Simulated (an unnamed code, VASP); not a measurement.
Two plane-wave programs on In3GaSb2N2

Contents of INCAR:

```
SYSTEM = In3GaSb2N2
PREC     = Accurate       ! precision mode
ENCUT    = 800            ! plane-wave cutoff, eV
EDIFF    = 1E-7           ! SCF threshold, eV
ISMEAR   = 0              ! smearing method
SIGMA    = 0.15           ! smearing width, eV
LREAL    = .FALSE.        ! projectors in reciprocal space
LASPH    = .TRUE.         ! aspherical terms in the spheres
NELM     = 300            ! most SCF steps
ALGO     = All            ! electronic algorithm
ISIF     = 3              ! what is computed and relaxed
LWAVE    = .FALSE.        ! write WAVECAR
LCHARG   = .FALSE.        ! write CHGCAR
GGA      = PE             ! functional
IBRION   = 2              ! ionic algorithm
NSW      = 36             ! ionic steps
EDIFFG   = -0.08          ! ionic threshold
GGA_COMPAT= .FALSE.      
NELMIN   = 4            
ISEARCH  = 1            
KPAR     = 4
```

KPOINTS

```
Automatic mesh
0
G
  4 4 1
  0 0 0
```

The input POSCAR:

```
In3GaSb2N2
1.0
    3.5448031800      0.0000000000      0.0000000000
   -1.7724015900      3.0698896000      0.0000000000
    0.0000000000      0.0000000000     15.7575074000
In Ga Sb N
3 1 2 2
Direct
    0.6666666700      0.3333333300      0.5878909800
    0.6666666700      0.3333333300      0.9105119700
    0.0000000000      0.0000000000      0.0896600000
    0.0000000000      0.0000000000      0.4148100000
    0.0000000000      0.0000000000      0.7497509700
    0.6666666700      0.3333333300      0.2515630100
    0.3333333300      0.6666666700      0.4956620000
    0.3333333300      0.6666666700      0.0001520000
```

Input for the unnamed code:

```yaml
crystal:
  lattice:
    - [3.54480318, 0.0, 0.0]
    - [-1.77240159, 3.0698896, 0.0]
    - [0.0, 0.0, 15.7575074]
  atoms:
    - { symbol: In, position: [0.66666667, 0.33333333, 0.58789098] }
    - { symbol: In, position: [0.66666667, 0.33333333, 0.91051197] }
    - { symbol: In, position: [0.0, 0.0, 0.08966] }
    - { symbol: Ga, position: [0.0, 0.0, 0.41481] }
    - { symbol: Sb, position: [0.0, 0.0, 0.74975097] }
    - { symbol: Sb, position: [0.66666667, 0.33333333, 0.25156301] }
    - { symbol: "N", position: [0.33333333, 0.66666667, 0.495662] }
    - { symbol: "N", position: [0.33333333, 0.66666667, 0.000152] }
basis:
  ecutwfc: 420
kpoints:
  mp_grid: { grid: [4, 4, 1] }
hamiltonian:
  xc: pbe
scf:
  occupations: { method: gaussian, width: 0.15 }
  lower_state_search: "off"
output:
  forces: true
  stress: true
  eigenvalues: true
relax:
  adjacent_minimum: "off"
  f_tol: 0.08
  max_steps: 16
  cell: { stress_tol: 0.8 }
```

Change from the starting cell: species swapped into the TiNb3Al2C2 type (P3m1, No. 156).

Alike in both runs: task relaxation of cell and atoms; functional PBE; k mesh 4 × 4 × 1; occupations gaussian, width 0.15 eV; no spin polarisation.

|  | VASP | unnamed code |
| --- | --- | --- |
| version | VASP 6.6.1 | unnamed code |
| potentials or method | VASP PAW PBE potentials, release 64 (In_d, Ga_d, Sb, N) | scalar-relativistic, plane waves, PAW |
| plane-wave cutoff (eV) | 800 | 420 |
| valence electrons in the cell | 72 | 92 |

|  | VASP | unnamed code | unnamed code less VASP |
| --- | --- | --- | --- |
| gap on the k mesh at the Fermi level, each at its own relaxed structure (eV) | none | none | - |
| relaxed volume (Å³/atom) | 20.73 | 20.90 | +0.167 |
| relaxed length of the cell vector where the two differ most in proportion (Å) | 16.765 | 16.891 | +0.1260 |

A gap of «none» marks a metal or a gap that the smearing closes. VASP's potentials hold 72 valence electrons a cell and the unnamed code's 92, so a difference there can come from the potentials and not from the codes.

The k mesh is coarse, so the values compare programs but aren't converged. Spin-orbit coupling is off throughout.

Time and hardware:

- unnamed code: 41 s of wall time on 1 thread of an Intel Xeon 6975P-C (Granite Rapids), started by `dft run input.yaml --threads 1 --pin off --max-ram 2560MiB --backend cpu --events-out ev --progress --plain --runs-dir out`.

Each run was timed once on a shared host, so it is rough. The unnamed code's time covers its whole relaxation, of 17 steps. The unnamed code was a development build. These times show the scale of the cost.
